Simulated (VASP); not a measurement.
# Si7GeO15 (a cell with a defect) (vacancy hop of O beside Ge) in VASP: a series of runs, part 2 of 2

VASP 6.6.1. Earlier steps stand in the parts before.

## Step 3: Single point, PBE

INCAR

```
SYSTEM = Si7GeO15
PREC = Accurate
ENCUT = 520
EDIFF = 1E-6
ISMEAR = -1
SIGMA = 0.01
LREAL = .FALSE.
LASPH = .TRUE.
NELM = 120
ALGO = Normal
ISIF = 2
LWAVE = .FALSE.
LCHARG = .TRUE.
GGA = PE
LELF = .TRUE.
LVHAR = .TRUE.
NELECT = 130.0
NBANDS = 83
GGA_COMPAT = .FALSE.
```

KPOINTS

```
regular mesh
0
G
  1 1 1
  0 0 0
```

POSCAR

```
Si7GeO15
1.0
    0.0000000000      5.0813926900      7.0944098900
    5.0813926900      0.0000000000      7.0944098900
    5.0813926900      5.0813926900      0.0000000000
Si Ge O
7 1 15
Direct
    0.2462029259      0.2592912668      0.5256523979
    0.7459749788      0.7488887469      1.0333927165
    0.1544092237      0.5735647840      0.1205966822
    0.6971689508     -0.0118223081      0.6063994613
    0.3428966493      0.9287938986      0.3524599617
    0.8591267691      0.4007050052      0.8772550731
    0.0291890466     -0.0319719419      0.1909494210
    0.4738314222      0.5494846975      0.7535635816
    0.0537341982      0.3892048268      0.7002126494
    0.5332935514      0.9170468094      0.1652074731
    1.1298392880      0.7884368211      0.0709854410
    0.4580730352      0.1076380052      0.6278987321
    0.9412888263      0.6071985279      1.1474371682
    0.2002017411      0.9287030056      0.2694029806
    0.7272521534      0.4061313309      0.7605407533
   -0.0840046425      0.1976177566      0.0554892317
    0.4478583827      0.7077310359      0.5199894692
    0.2236387656      0.1107077180      0.4762624656
    0.7184027482      0.6069242551      0.9752486826
    0.3130663115      0.4769707863      0.9047327010
    0.8426652452     -0.0301704656      0.3872953938
    0.2709301458      0.4162950182      0.3154653922
    0.7931927888      0.8887272278      0.8045036490
```

Potentials or basis: VASP PAW PBE potentials, release 64 (Si, Ge_d, O).

Started as:

```bash
$ cat potpaw_PBE.64/Si/POTCAR potpaw_PBE.64/Ge_d/POTCAR potpaw_PBE.64/O/POTCAR > POTCAR
$ mpirun -np 1 vasp_gam > vasp.out
```

OUTCAR:

```text
SYSTEM = Si7GeO15
   PREC = Accurate
   ENCUT = 520
   EDIFF = 1E-6
   ISMEAR = -1
   LREAL = .FALSE.
   LASPH = .TRUE.
   NELM = 120
   ISIF = 2
   GGA = PE
   NELECT = 130.0

 ion  position               nearest neighbor table
   1  0.246  0.259  0.526-   9 1.61  18 1.62  22 1.62  12 1.67   3 3.01   6 3.06   5 3.07   4 3.14

   2  0.746  0.749  0.033-  10 1.61  13 1.62  19 1.63  23 1.68   4 2.93   5 3.02   3 3.05   6 3.07

   3  0.154  0.574  0.121-  13 1.62  22 1.62  11 1.63  20 1.67   8 2.90   1 3.01   2 3.05   7 3.05

   4  0.697  0.988  0.606-  21 1.55  12 1.57  23 1.58   2 2.93   1 3.14
   5  0.343  0.929  0.352-  14 1.59  18 1.62  10 1.62  17 1.63   2 3.02   1 3.07
   6  0.859  0.401  0.877-  16 1.59   9 1.62  19 1.63  15 1.65   1 3.06   2 3.07   7 3.14
   7  0.029  0.968  0.191-  16 1.58  14 1.59  11 1.62  21 1.65   3 3.05   6 3.14
   8  0.474  0.549  0.754-  17 1.66  15 1.69  20 1.70   3 2.90
   9  0.054  0.389  0.700-   1 1.61   6 1.62
  10  0.533  0.917  0.165-   2 1.61   5 1.62
  11  0.130  0.788  0.071-   7 1.62   3 1.63
  12  0.458  0.108  0.628-   4 1.57   1 1.67
  13  0.941  0.607  0.147-   3 1.62   2 1.62
  14  0.200  0.929  0.269-   7 1.59   5 1.59
  15  0.727  0.406  0.761-   6 1.65   8 1.69
  16  0.916  0.198  0.055-   7 1.58   6 1.59
  17  0.448  0.708  0.520-   5 1.63   8 1.66
  18  0.224  0.111  0.476-   5 1.62   1 1.62
  19  0.718  0.607  0.975-   6 1.63   2 1.63
  20  0.313  0.477  0.905-   3 1.67   8 1.70
  21  0.843  0.970  0.387-   4 1.55   7 1.65
  22  0.271  0.416  0.315-   1 1.62   3 1.62
  23  0.793  0.889  0.805-   4 1.58   2 1.68

  LATTYP: Found a body centered tetragonal cell.
 ALAT       =     7.1861744579
 C/A-ratio  =     1.9744608015

  Lattice vectors:

 A1 = (  -5.0813926900,   0.0000000000,   7.0944098900)
 A2 = (   5.0813926900,   0.0000000000,   7.0944098900)
 A3 = (   0.0000000000,   5.0813926900,  -7.0944098900)

Analysis of symmetry for initial positions (statically):
=====================================================================
 Subroutine PRICEL returns:
 Original cell was already a primitive cell.

 Routine SETGRP: Setting up the symmetry group for a
 body centered tetragonal supercell.

 Subroutine GETGRP returns: Found  1 space group operations
 (whereof  1 operations were pure point group operations)
 out of a pool of 16 trial point group operations.

The static configuration has the point symmetry C_1 .

Analysis of symmetry for dynamics (positions and initial velocities):
=====================================================================
 Subroutine PRICEL returns:
 Original cell was already a primitive cell.

 Routine SETGRP: Setting up the symmetry group for a
 body centered tetragonal supercell.

 Subroutine GETGRP returns: Found  1 space group operations
 (whereof  1 operations were pure point group operations)
 out of a pool of 16 trial point group operations.

The dynamic configuration has the point symmetry C_1 .

 Subroutine INISYM returns: Found  1 space group operations
 (whereof  1 operations are pure point group operations),
 and found     1 'primitive' translations
[... 80 lines left out ...]

  Length of vectors
     0.155985806  0.155985806  0.155985806

  Shift w.r.t. Gamma in fractional coordinates (k-lattice)
     0.000000000  0.000000000  0.000000000

 Subroutine IBZKPT returns following result:
 ===========================================

 Found      1 irreducible k-points:

 Following reciprocal coordinates:
            Coordinates               Weight
  0.000000  0.000000  0.000000      1.000000
   k-points           NKPTS =      1   k-points in BZ     NKDIM =      1   number of bands    NBANDS=     83
   number of dos      NEDOS =    301   number of ions     NIONS =     23
   total plane-waves  NPLWV = 264600
   dimension x,y,z NGX =    70 NGY =   70 NGZ =   54
   dimension x,y,z NGXF=   140 NGYF=  140 NGZF=  108
   ions per type =               7   1  15
   NGX,Y,Z   is equivalent  to a cutoff of  13.34, 13.34, 12.49 a.u.
   NGXF,Y,Z  is equivalent  to a cutoff of  26.67, 26.67, 24.98 a.u.
 SYSTEM =  Si7GeO15
   PREC   = accura    normal or accurate (medium, high low for compatibility)
   ISTART =      0    job   : 0-new  1-cont  2-samecut
   ICHARG =      2    charge: 1-file 2-atom 10-const
   ISPIN  =      1    spin polarized calculation?
   LNONCOLLINEAR =      F non collinear calculations
   LSORBIT =      F    spin-orbit coupling
   LASPH  =      T    aspherical Exc in radial PAW
   ENCUT  =  520.0 eV  38.22 Ry    6.18 a.u.  16.23 16.23 13.36*2*pi/ulx,y,z
   NELM   =    120;   NELMIN=  2; NELMDL= -5     # of ELM steps
   EDIFF  = 0.1E-05   stopping-criterion for ELM
   LREAL  =      F    real-space projection
   EDIFFG = 0.1E-04   stopping-criterion for IOM
   NSW    =      0    number of steps for IOM
   IBRION =     -1    ionic relax: 0-MD 1-quasi-New 2-CG
   NFREE  =      0    steps in history (QN), initial steepest desc. (CG)
   ISIF   =      2    stress and relaxation
   ISYM   =      2    0-nonsym 1-usesym 2-fastsym
   POTIM  = 0.5000    time-step for ionic-motion
   TEBEG  =    0.0;   TEEND  =   0.0 temperature during run
   PSTRESS=    0.0 pullay stress
   NELECT =     130.0000    total number of electrons
   NUPDOWN=      -1.0000    fix difference up-down
   EMIN   =  10.00;   EMAX   =-10.00  energy-range for DOS
   EFERMI =   0.00;   METHOD = LEGACY
   ISMEAR =    -1;   SIGMA  =   0.01  broadening in eV -4-tet -1-fermi 0-gaus
   EFERMI_NEDOS =   21; number of points for ismear=-14 and -15
   IALGO  =     38    algorithm
   IMIX   =      4    mixing-type and parameters
     AMIX     =   0.40;   BMIX     =  1.00
     AMIX_MAG =   1.60;   BMIX_MAG =  1.00
  volume/ion in A,a.u.               =      15.93       107.49
  Fermi-wavevector in a.u.,A,eV,Ry     =   1.159005  2.190202 18.276609  1.343293
  Thomas-Fermi vector in A             =   2.295602
   LORBIT       =      0    0 simple, 1 ext, 2 COOP (PROOUT), +10 PAW based schemes
   GGA     = PE    functional components
   LHFCALC =     F    Hartree Fock is set to
   AEXX    =    0.0000 exact exchange contribution
   IVDW    =     0    specifies the selected vdW correction
   LEPSILON=     F    determine dielectric tensor
   LRPA    =     F    only Hartree local field effects (RPA)
 non-spin polarized calculation
  energy-cutoff  :      520.00
  volume of cell :      366.36
 maximum number of plane-waves:      4932
 NGX is ok and might be reduce to    70
   NGX = 33   NGY = 33   NGZ = 27

 number of electron     130.0000005 magnetization

 Free energy of the ion-electron system (eV)
  ---------------------------------------------------
  ext. energy  EPLUGINS =         0.00000000
  ---------------------------------------------------
  free energy    TOTEN  =      -177.35316347 eV

  energy without entropy =     -177.35316347  energy(sigma->0) =     -177.35316347

 E-fermi :  -0.0992     XC(G=0):  -7.9128

 val. band max:       -0.4455480379   @ k =   0.0000   0.0000   0.0000
 cond. band min:       2.9244490678   @ k =   0.0000   0.0000   0.0000
 fundamental gap:      3.3699971057
 Fermi energy:        -0.0992279055

 k-point     1 :       0.0000    0.0000    0.0000
  band No.  band energies     occupation
      1     -24.7499      2.00000
      2     -24.6180      2.00000
      3     -24.4986      2.00000
      4     -24.4304      2.00000
      5     -24.3798      2.00000
      6     -19.9612      2.00000
[... 69 lines left out ...]
     76       8.7596      0.00000
     77       8.9135      0.00000
 [bands above 77 left out]

------------------------ aborting loop because EDIFF is reached ----------------------------------------

  FORCE on cell =-STRESS in cart. coord.  units (eV):
  Direction    XX          YY          ZZ          XY          YZ          ZX
  --------------------------------------------------------------------------------------
  -------------------------------------------------------------------------------------
  Total      -11.4022386     -2.4760577     -7.2798567     -0.6023430     -1.8820138     -1.6188487
  in kB      -49.8642069    -10.8282817    -31.8362292     -2.6341633     -8.2304125     -7.0795404
  external PRESSURE =     -30.8429059 kB  Pullay stress =       0.0000000 kB

 VOLUME and BASIS-vectors are now :
 -----------------------------------------------------------------------------
  energy-cutoff  :      520.00
  volume of cell :      366.36
      direct lattice vectors                 reciprocal lattice vectors
     0.000000000  5.081392690  7.094409890    -0.098398221  0.098398221  0.070478025
     5.081392690  0.000000000  7.094409890     0.098398221 -0.098398221  0.070478025
     5.081392690  5.081392690  0.000000000     0.098398221  0.098398221 -0.070478025

 POSITION                                       TOTAL-FORCE (eV/Angst)
 -----------------------------------------------------------------------------------
      3.98861      3.92210      3.58618        -0.071040      0.089198     -0.073445
      3.97508      3.96027     10.60518        -0.019027     -0.022923     -0.038087
      3.52731      1.39741      5.16455        -0.018499      0.096028      0.009299
      8.10267      6.62394     11.95654         0.083254     -0.058458      0.058794
      6.51055      3.53338      9.02189         0.023257      0.119854      0.031801
      6.49382      8.82324      8.93776        -0.089364      0.045858     -0.083635
[... 15 lines left out ...]
      3.71836      2.97971      4.87546         0.037687     -0.074338     -0.079970
      8.60397      8.11852     11.93223        -0.002443      0.056253     -0.056532
 -----------------------------------------------------------------------------------
    total drift:                                0.000565      0.000896      0.000463

  FREE ENERGIE OF THE ION-ELECTRON SYSTEM (eV)
  ---------------------------------------------------
  free  energy   TOTEN  =      -177.3531634710 eV

  energy  without entropy=     -177.3531634710  energy(sigma->0) =     -177.35316347
```

It took 52 s on 1 thread of Intel Xeon 6975P-C (Granite Rapids), shared host; peak memory 0.52 GiB.

Results:

```yaml
Free_energy: -177.3532 eV
Largest_force: 0.237 eV/Å
```

Forces on the atoms (eV/Å):
```
Si  -0.071  0.089 -0.073
Si  -0.019 -0.023 -0.038
Si  -0.018  0.096  0.009
Si   0.083 -0.058  0.059
Si   0.023  0.120  0.032
Si  -0.089  0.046 -0.084
Si   0.200 -0.002  0.084
Ge   0.043  0.004  0.058
O    0.088  0.077  0.080
O    0.094  0.062  0.099
O   -0.129 -0.145  0.087
O    0.022 -0.083  0.042
O    0.067  0.000  0.036
O    0.045  0.065 -0.172
O    0.062 -0.083 -0.012
O    0.072  0.083  0.083
O   -0.147  0.013 -0.088
O    0.009 -0.175  0.004
O   -0.029 -0.100  0.033
O   -0.114  0.002 -0.044
O   -0.228  0.029 -0.058
O    0.038 -0.074 -0.080
O   -0.002  0.056 -0.057
```

Caveat: the k points lie up to 0.98 Å⁻¹ apart; the cell carries a net charge on a neutralising background, which shifts energy and pressure; the cell is charged against a uniform background, so pressure and absolute levels hang on convention.

## Step 4: Single point, PBE

INCAR

```
SYSTEM = Si7GeO15
  ALGO = Normal
  EDIFF = 1E-6
  ENCUT = 520
  GGA = PE
  GGA_COMPAT = .FALSE.
  ISIF = 2
  ISMEAR = -1
  LASPH = .TRUE.
  LCHARG = .TRUE.
  LELF = .TRUE.
  LREAL = .FALSE.
  LVHAR = .TRUE.
  LWAVE = .FALSE.
  NBANDS = 83
  NELECT = 130.0
  NELM = 120
  PREC = Accurate
  SIGMA = 0.01
```

KPOINTS

```
k-points
0
G
  1 1 1
  0 0 0
```

POSCAR

```
Si7GeO15
1.0
    0.0000000000      5.0813926900      7.0944098900
    5.0813926900      0.0000000000      7.0944098900
    5.0813926900      5.0813926900      0.0000000000
Si Ge O
7 1 15
Direct
    0.3017587898      0.1872793478      0.4896250385
    0.8124686100      0.6670984241      1.0050957003
    0.1178360389      0.6171902819      0.1867930450
    0.7073200110      0.0085111968      0.6043760941
    0.3750322740      0.8694441711      0.3016662632
    0.8903536294      0.3419667658      0.8356777039
   -0.0382657287      0.0352286896      0.2303742823
    0.4377285269      0.6153642766      0.7326966622
    0.0910558862      0.2360086669      0.6564826789
    0.5742754088      0.7590094093      0.1235391897
    0.9914393031      0.8114787970      0.3040100750
    0.4836408808      0.0856903339      0.6134158397
    0.9493849430      0.6216068904      1.1418204899
    0.1722148142      1.0053706552      0.2022370568
    0.6911354728      0.5072380539      0.7123447215
   -0.1387389771      0.1716753318      0.0234904546
    0.3544131382      0.6952313165      0.5113430174
    0.3914142979     -0.0022559264      0.3937493852
    0.9104751726      0.4608376147      0.9362758212
    0.2654641534      0.6567066968      0.9627719584
    0.7923988978      0.1393934715      0.4401927128
    0.2722810523      0.3933760035      0.3213666313
    0.8171261205      0.8424109210      0.7920425659
```

Started as:

```bash
$ cat potpaw_PBE.64/Si/POTCAR potpaw_PBE.64/Ge_d/POTCAR potpaw_PBE.64/O/POTCAR > POTCAR
$ mpirun -np 1 vasp_gam > vasp.out
```

Wall time 51 s (1 thread of Intel Xeon 6975P-C (Granite Rapids), shared host); peak memory 0.55 GiB.

It converged, with:

| Property | Result |
| --- | --- |
| Free energy | -177.6800 eV |
| Largest force | 0.297 eV/Å |

Forces on the atoms (eV/Å):
```
Si   0.113 -0.043  0.075
Si   0.092 -0.108  0.143
Si  -0.201 -0.082  0.089
Si  -0.062  0.000 -0.015
Si   0.090 -0.106 -0.120
Si   0.126 -0.006 -0.020
Si  -0.002  0.018 -0.045
Ge   0.123  0.152 -0.002
O   -0.063  0.050 -0.101
O   -0.001  0.060  0.011
O   -0.009  0.034  0.032
O    0.037 -0.030 -0.124
O    0.043  0.107 -0.116
O    0.025 -0.001  0.029
O    0.065 -0.055 -0.164
O   -0.051  0.049  0.031
O   -0.052  0.029  0.042
O   -0.191 -0.107  0.180
O   -0.191 -0.048  0.222
O    0.253  0.043 -0.073
O   -0.126 -0.088 -0.032
O    0.005  0.030  0.003
O   -0.024  0.103 -0.044
```

Levels at points of the mesh, in eV from the Fermi level:
```tsv
k point	band 62	band 63	band 64	band 65	band 66	band 67	band 68	band 69
(0.00, 0.00, 0.00)	-0.79	-0.58	-0.45	-0.29	3.14	4.58	5.09	6.05
```

Caveat: the k points lie up to 0.98 Å⁻¹ apart; the cell carries a net charge on a neutralising background, which shifts energy and pressure; the cell is charged against a uniform background, so pressure and absolute levels hang on convention.
